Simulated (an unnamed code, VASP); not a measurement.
## Mg2B3: VASP beside the unnamed code

```
Mg B
1.0
     3.02490    0.00000    0.00000
    -1.51245    2.61964    0.00000
     0.00000    0.00000    7.66289
Mg B
2 3
Direct
  0.33333 0.66667 0.21604
  0.66667 0.33333 0.78396
  0.00000 0.00000 0.00000
  0.33333 0.66667 0.51287
  0.66667 0.33333 0.48713
```

Change from the starting cell: species swapped into the Ga3Pt2 type (P-3m1, No. 164).

Alike in both runs: functional PBE; k mesh 12 × 12 × 8; occupations gaussian, width 0.1 eV; no spin polarisation.

The unnamed code relaxed the structure, and its values are those at the end. VASP's run is a single point on that final structure, the one shown.

|  | VASP | unnamed code |
| --- | --- | --- |
| version | VASP 6.6.1 | unnamed code |
| potentials or method | VASP PAW PBE potentials, release 64 (Mg, B) | scalar-relativistic, plane waves, PAW |
| plane-wave cutoff (eV) | 520 | 420 |
| valence electrons in the cell | 13 | 29 |

The unnamed code gave:

- gap on the k mesh at the Fermi level (eV): none
- pressure (GPa): 0.0
- rms of the force components (eV/Å): 0.000

**Question.** Estimate VASP's values.

**Answer.** gap on the k mesh at the Fermi level (eV): none; pressure (GPa): -0.1; rms of the force components (eV/Å): 0.004.

A gap of «none» marks a metal or a gap that the smearing closes. VASP's potentials hold 13 valence electrons a cell and the unnamed code's 29, so a difference there can come from the potentials and not from the codes.

Cost of the runs:

|  | VASP | unnamed code |
| --- | --- | --- |
| wall time | not given | 148 s |
| run on | 1 core | 1 thread |
| processor | AMD EPYC 9R45 (Zen 5) | Arm Neoverse V2 |
| launch command | `mpirun -np 1 vasp_std > vasp.out` | `dft run input.yaml --threads 1 --pin off --max-ram 2560MiB --backend cpu --events-out ev --progress --plain --runs-dir out` |

Each run was timed once on a host shared with other jobs, which can slow it. The unnamed code's time covers its whole relaxation, of 23 steps. The unnamed code was a development build. These times show the scale of the cost.
